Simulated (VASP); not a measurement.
Set up this calculation in VASP 6.6.1, as the native input.

- Task: electric field gradients
- Functional: PBEsol
- Potentials or basis: VASP PAW PBE potentials, release 64 (Sb)
- Cutoff: 400 eV
- k mesh: 19 × 19 × 19
- Occupations: fermi-dirac, width 0.05 eV
- Spin: no spin polarisation
- Dipole correction: no
- Further INCAR settings: ALGO = Normal; EDIFF = 1e-08; NBANDS = 8

The structure of Sb lies in POSCAR:

```
Sb
1.0
   -1.5050000000      1.5050000000      2.4056000000
    1.5050000000     -1.5050000000      2.4056000000
    1.5050000000      1.5050000000     -2.4056000000
Sb
1
Direct
    0.0000000000      0.0000000000      0.0000000000
```

This cell differs from its parent crystal: zz strain of -3 %.

One way to write it, as run:

INCAR

```
SYSTEM = Sb
  PREC = Accurate
  ENCUT = 400
  EDIFF = 1E-8
  ISMEAR = -1
  SIGMA = 0.05
  LREAL = .False.
  LASPH = .True.
  NELM = 120
  ALGO = Normal
  ISIF = 2
  LWAVE = .False.
  LCHARG = .False.
  GGA = PS
  LEFG = .True.
  NBANDS = 8
  GGA_COMPAT = .False.
```

KPOINTS

```
regular mesh
0
Gamma
  19 19 19
  0 0 0
```

Potentials or basis: VASP PAW PBE potentials, release 64 (Sb).

Launch:

```sh
$ cat potpaw_PBE.64/Sb/POTCAR > POTCAR
$ mpirun -np 1 vasp_std > vasp.out
```

Results of the run:

```yaml
Pressure: 19.3 GPa
Band_gap_on_the_k_mesh: zero (an odd number of electrons rules out a gap without spin polarisation)
Largest_electric_field_gradient_by_atom: Sb +26.1 V/Å²
```

Caveat: the cell differs from its parent crystal (zz strain of -3 %); the cell stands under pressure; without QUAD_EFG the Cq values of the log hold for a quadrupole moment of 1 mb, not for the nuclei; the PAW data sets were made with another functional, which shifts forces and pressure a little; spin-orbit coupling is left out, which moves the levels of the heavy elements; an odd number of electrons without spin polarisation forces a metal; a magnetic or distorted state may lie lower.

Run time: 86 s on 1 thread of Intel Xeon 8259CL, on a shared host, peak memory 0.19 GiB.
